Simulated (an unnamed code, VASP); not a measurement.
## TaN in VASP and in the unnamed code

File INCAR:

```
SYSTEM = TaN
PREC     = Accurate       ! precision mode
ENCUT    = 600            ! plane-wave cutoff, eV
EDIFF    = 1E-6           ! SCF threshold, eV
ISMEAR   = 0              ! smearing method
SIGMA    = 0.1            ! smearing width, eV
LREAL    = .FALSE.        ! projectors in reciprocal space
LASPH    = .TRUE.         ! aspherical terms in the spheres
NELM     = 100            ! most SCF steps
ALGO     = Normal         ! electronic algorithm
ISIF     = 3              ! what is computed and relaxed
LWAVE    = .FALSE.        ! write WAVECAR
LCHARG   = .FALSE.        ! write CHGCAR
GGA      = PS             ! functional
IBRION   = 2              ! ionic algorithm
NSW      = 100            ! ionic steps
EDIFFG   = -0.05          ! ionic threshold
```

Contents of KPOINTS:

```
regular mesh
0
G
  6 6 4
  0 0 0
```

POSCAR

```
TaN
1.0
    3.0500010905      0.0000000000      0.0000000000
   -1.5250005453      2.6413784260      0.0000000000
    0.0000000000      0.0000000000      4.9400000000
Ta N
2 2
Direct
    0.3333333333      0.6666666667      0.0000000000
    0.6666666667      0.3333333333      0.5000000000
    0.3333333333      0.6666666667      0.3850000000
    0.6666666667      0.3333333333      0.8850000000
```

Input for the unnamed code:

```yaml
crystal:
  lattice:
    - [3.0500010905, 0.0, 0.0]
    - [-1.5250005453, 2.641378426, 0.0]
    - [0.0, 0.0, 4.94]
  atoms:
    - { symbol: Ta, position: [0.3333333333, 0.6666666667, 0.0] }
    - { symbol: Ta, position: [0.6666666667, 0.3333333333, 0.5] }
    - { symbol: "N", position: [0.3333333333, 0.6666666667, 0.385] }
    - { symbol: "N", position: [0.6666666667, 0.3333333333, 0.885] }
basis:
  ecutwfc: 420
kpoints:
  mp_grid: { grid: [6, 6, 4] }
hamiltonian:
  xc: pbesol
scf:
  occupations: { method: gaussian, width: 0.1 }
output:
  forces: true
  stress: true
  eigenvalues: true
relax:
  adjacent_minimum: "off"
  f_tol: 0.05
  max_steps: 80
  cell: { stress_tol: 0.5 }
```

Alike in both runs: task relaxation of cell and atoms; functional PBEsol; k mesh 6 × 6 × 4; occupations gaussian, width 0.1 eV; no spin polarisation.

```csv
,VASP,unnamed code
version,VASP 6.6.1,unnamed code
potentials or method,"VASP PAW PBE potentials, release 64 (Ta_pv, N), cutoff 600 eV","scalar-relativistic, plane waves, PAW"
valence electrons in the cell,32,36
```

```tsv
	VASP	unnamed code	unnamed code less VASP
gap on the k mesh at the Fermi level, each at its own relaxed structure (eV)	none	none	-
relaxed volume (Å³/atom)	12.80	12.77	-0.027
relaxed length of the cell vector where the two differ most in proportion (Å)	3.124	3.120	-0.0041
```

VASP's potentials were made for PBE, not for PBEsol. A gap of «none» marks a metal or a gap that the smearing closes. VASP's potentials hold 32 valence electrons a cell and the unnamed code's 36, so a difference there can come from the potentials and not from the codes.

The k mesh is coarse, so the values compare programs but aren't converged. Neither program's run includes spin-orbit coupling. Noted on VASP's run: the volume moved by over 15 %.

Time and hardware:

|  | VASP | unnamed code |
| --- | --- | --- |
| wall time | not given | 55 s |
| run on | 1 core | 1 thread |
| processor | Intel Xeon 6975P-C (Granite Rapids) | AMD EPYC 7R43 (Zen 3) |
| launch command | `mpirun -np 1 vasp_std > vasp.out` | `dft run input.yaml --threads 1 --pin off --max-ram 3072MiB --backend cpu --events-out ev --progress --plain --runs-dir out` |

Each time is that of a single run on a shared host, so it is rough. The unnamed code's time covers its whole relaxation, of 13 steps. The unnamed code was a development build.
